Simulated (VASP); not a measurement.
# PtS2 in VASP: single point with PBE+D3(BJ)

Aim: the single point of PtS2 with PBE+D3(BJ).

Everything below comes from runs of VASP 6.6.1. Logs are shortened: lines on timing, memory, paths and dates and some standing lists are left out, and cuts for length are marked.

**1. The cell of the first run**

The cell holds a slab with vacuum, 3 atoms: a = 3.541 Å, b = 3.541 Å, c = 17.984 Å, α = 90.00°, β = 90.00°, γ = 120.00°.

**2. Single point, PBE+D3(BJ)**

The input, INCAR:

```
PREC = Accurate
ENCUT = 400
EDIFF = 1E-6
ISMEAR = 0
SIGMA = 0.05
LREAL = False
LASPH = True
NELM = 120
ALGO = Normal
ISIF = 2
LWAVE = False
LCHARG = True
LDIPOL = True
IDIPOL = 3
DIPOL = 0.5 0.5 0.291
GGA = PE
IVDW = 12
LELF = True
LVHAR = True
LVACPOTAV = True
NBANDS = 18
GGA_COMPAT = False
NELMDL = -8
```

The input, KPOINTS:

```
regular mesh
0
Gamma
  9 9 1
```

The input, POSCAR:

```
PtS2
1.0
    3.5412336159      0.0000000000      0.0000000000
   -1.7706168079      3.0667982721      0.0000000000
    0.0000000000      0.0000000000     17.9838944512
Pt S
1 2
Direct
    0.0000000000      0.0000000000      0.2914800929
    0.3333333333      0.6666666667      0.3605389516
    0.6666666667      0.3333333333      0.2224212342
```

Potentials or basis: VASP PAW PBE potentials, release 64 (Pt, S).

Started as:

```console
$ cat potpaw_PBE.64/Pt/POTCAR potpaw_PBE.64/S/POTCAR > POTCAR
$ mpirun -np 1 vasp_std > vasp.out
```

OUTCAR:

```text
PREC = Accurate
   ENCUT = 400
   EDIFF = 1E-6
   ISMEAR = 0
   LREAL = False
   LASPH = True
   NELM = 120
   ISIF = 2
   GGA = PE
   IVDW = 12
   NELMDL = -8
 IVDW          = 12

 ion  position               nearest neighbor table
   1  0.000  0.000  0.291-   2 2.39   3 2.39   2 2.39   3 2.39   2 2.39   3 2.39
   2  0.333  0.667  0.361-   1 2.39   1 2.39   1 2.39
   3  0.667  0.333  0.222-   1 2.39   1 2.39   1 2.39

  LATTYP: Found a hexagonal cell.
 ALAT       =     3.5412336159
 C/A-ratio  =     5.0784264473

  Lattice vectors:

 A1 = (   3.5412336159,   0.0000000000,   0.0000000000)
 A2 = (  -1.7706168079,   3.0667982721,   0.0000000000)
 A3 = (   0.0000000000,   0.0000000000,  17.9838944512)

Analysis of symmetry for initial positions (statically):
=====================================================================
 Subroutine PRICEL returns:
 Original cell was already a primitive cell.

 Routine SETGRP: Setting up the symmetry group for a
 hexagonal supercell.

 Subroutine GETGRP returns: Found 12 space group operations
 (whereof  6 operations were pure point group operations)
 out of a pool of 24 trial point group operations.

The static configuration has the point symmetry C_3v.
 The point group associated with its full space group is D_3d.

Analysis of symmetry for dynamics (positions and initial velocities):
=====================================================================
 Subroutine PRICEL returns:
 Original cell was already a primitive cell.

 Routine SETGRP: Setting up the symmetry group for a
 hexagonal supercell.

 Subroutine GETGRP returns: Found 12 space group operations
 (whereof  6 operations were pure point group operations)
 out of a pool of 24 trial point group operations.

The dynamic configuration has the point symmetry C_3v.
 The point group associated with its full space group is D_3d.

 Subroutine INISYM returns: Found 12 space group operations
 (whereof  6 operations are pure point group operations),
 and found     1 'primitive' translations

----------------------------------------------------------------------------------------

                                     Primitive cell

  volume of cell :     195.3096

  direct lattice vectors                    reciprocal lattice vectors
     3.541233616  0.000000000  0.000000000     0.282387470  0.163036482  0.000000000
    -1.770616808  3.066798272  0.000000000     0.000000000  0.326072963  0.000000000
     0.000000000  0.000000000 17.983894451     0.000000000  0.000000000  0.055605309

  length of vectors
[... 76 lines left out ...]
   NFREE  =      0    steps in history (QN), initial steepest desc. (CG)
   ISIF   =      2    stress and relaxation
   ISYM   =      2    0-nonsym 1-usesym 2-fastsym
   POTIM  = 0.5000    time-step for ionic-motion
   TEBEG  =    0.0;   TEEND  =   0.0 temperature during run
   PSTRESS=    0.0 pullay stress
   NELECT =      22.0000    total number of electrons
   NUPDOWN=      -1.0000    fix difference up-down
   EMIN   =  10.00;   EMAX   =-10.00  energy-range for DOS
   EFERMI =   0.00;   METHOD = LEGACY
   ISMEAR =     0;   SIGMA  =   0.05  broadening in eV -4-tet -1-fermi 0-gaus
   EFERMI_NEDOS =   21; number of points for ismear=-14 and -15
   IALGO  =     38    algorithm
   IMIX   =      4    mixing-type and parameters
     AMIX     =   0.40;   BMIX     =  1.00
     AMIX_MAG =   1.60;   BMIX_MAG =  1.00
  volume/ion in A,a.u.               =      65.10       439.34
  Fermi-wavevector in a.u.,A,eV,Ry     =   0.790632  1.494078  8.504994  0.625099
  Thomas-Fermi vector in A             =   1.896012
   LORBIT       =      0    0 simple, 1 ext, 2 COOP (PROOUT), +10 PAW based schemes
   GGA     = PE    functional components
   LHFCALC =     F    Hartree Fock is set to
   AEXX    =    0.0000 exact exchange contribution
   IVDW    =    12    specifies the selected vdW correction
   LEPSILON=     F    determine dielectric tensor
   LRPA    =     F    only Hartree local field effects (RPA)
 non-spin polarized calculation
 Gauss-broadening in eV      SIGMA  =   0.05
  energy-cutoff  :      400.00
  volume of cell :      195.31
 maximum number of plane-waves:      3566
 NGX is ok and might be reduce to    24
   NGX = 11   NGY = 11   NGZ = 59

 number of electron      21.9999993 magnetization

 dipolmoment           0.000000      0.000000     -0.000018 electrons x Angstroem

 Free energy of the ion-electron system (eV)
  ---------------------------------------------------
  ext. energy  EPLUGINS =         0.00000000
  ---------------------------------------------------
  free energy    TOTEN  =       -15.45214353 eV

  energy without entropy =      -15.45214353  energy(sigma->0) =      -15.45214353

 E-fermi :  -2.6999     XC(G=0):  -3.6847

 val. band max:       -2.9383275804   @ k =   0.1111  -0.0000   0.0000
 cond. band min:      -1.0989476669   @ k =   0.2222  -0.0000   0.0000
 fundamental gap:      1.8393799135
 Fermi energy:        -2.6998545762

 k-point     1 :       0.0000    0.0000    0.0000
  band No.  band energies     occupation
      1     -16.9421      2.00000
      2     -14.7415      2.00000
      3      -8.4443      2.00000
      4      -8.4443      2.00000
      5      -8.1740      2.00000
      6      -5.7823      2.00000
[... 229 lines left out ...]
      5      -8.0732      2.00000
      6      -6.3673      2.00000
[... 10 lines left out ...]
     17       6.5523      0.00000
     18       6.6591      0.00000

------------------------ aborting loop because EDIFF is reached ----------------------------------------

 Edisp (eV)   -0.82911

 E8    (eV) :    -0.3565

  FORCE on cell =-STRESS in cart. coord.  units (eV):
  Direction    XX          YY          ZZ          XY          YZ          ZX
  --------------------------------------------------------------------------------------
  -------------------------------------------------------------------------------------
  Total      -0.16607    -0.16607    -0.11581    -0.00000    -0.00000    -0.00000
  in kB      -1.36230    -1.36230    -0.95003    -0.00000    -0.00000    -0.00000
  external pressure =       -1.22 kB  Pullay stress =        0.00 kB

 VOLUME and BASIS-vectors are now :
 -----------------------------------------------------------------------------
  energy-cutoff  :      400.00
  volume of cell :      195.31
      direct lattice vectors                 reciprocal lattice vectors
     3.541233616  0.000000000  0.000000000     0.282387470  0.163036482  0.000000000
    -1.770616808  3.066798272  0.000000000     0.000000000  0.326072963  0.000000000
     0.000000000  0.000000000 17.983894451     0.000000000  0.000000000  0.055605309

 POSITION                                       TOTAL-FORCE (eV/Angst)
 -----------------------------------------------------------------------------------
      0.00000      0.00000      5.24195        -0.000000      0.000000      0.000000
     -0.00000      2.04453      6.48389         0.000000     -0.000000     -0.038752
      1.77062      1.02227      4.00000        -0.000000     -0.000000      0.038752
 -----------------------------------------------------------------------------------
    total drift:                                0.000000      0.000000     -0.000388

  FREE ENERGIE OF THE ION-ELECTRON SYSTEM (eV)
  ---------------------------------------------------
  free  energy   TOTEN  =       -16.2812516250 eV

  energy  without entropy=      -16.2812516250  energy(sigma->0) =      -16.28125163

 vacuum level on the upper side and lower side of the slab         3.426         3.426
```

stdout:

```text
POSCAR found type information on POSCAR PtS
 POSCAR found :  2 types and       3 ions
 scaLAPACK will be used
 LDA part: xc-table for (Slater+PW92), standard interpolation
 POSCAR, INCAR and KPOINTS ok, starting setup
 FFT: planning ... GRIDC
 FFT: planning ... GRID_SOFT
 FFT: planning ... GRID
 WAVECAR not read
 entering main loop
 -----------------------------------------------------------------------------
|                                                                             |
|           W    W    AA    RRRRR   N    N  II  N    N   GGGG   !!!           |
|           W    W   A  A   R    R  NN   N  II  NN   N  G    G  !!!           |
|           W    W  A    A  R    R  N N  N  II  N N  N  G       !!!           |
|           W WW W  AAAAAA  RRRRR   N  N N  II  N  N N  G  GGG   !            |
|           WW  WW  A    A  R   R   N   NN  II  N   NN  G    G                |
|           W    W  A    A  R    R  N    N  II  N    N   GGGG   !!!           |
|                                                                             |
|     Did not find any points to average over, which means that no vacuum     |
|     field-free region was found. Please increase the size of  your cell     |
|     in the dimension of the dipole correction to obtain accurate            |
|     workfunction values.                                                    |
|                                                                             |
 -----------------------------------------------------------------------------
```

It took 63 s on 1 thread of AMD EPYC 7R43 (Zen 3), shared host; peak memory 0.21 GiB.

What came out:

```yaml
Free_energy: -16.2813 eV
Largest_force: 0.039 eV/Å
Band_gap_on_the_k_mesh: 1.84 eV (least direct gap 1.92 eV)
Dispersion_energy_per_atom: -0.276 eV
```

Forces in eV/Å, atoms in the order of the input:
```
Pt   0.000  0.000  0.000
S    0.000  0.000 -0.039
S    0.000  0.000  0.039
```

Levels at points of the mesh, in eV from the valence-band top:
```
           k point  band 9  band 10  band 11  band 12  band 13  band 14
(0.00, 0.00, 0.00)   -0.67    -0.20    -0.20     3.27     3.27     5.44
```

Caveat: spin-orbit coupling is left out, which moves the levels of the heavy elements.
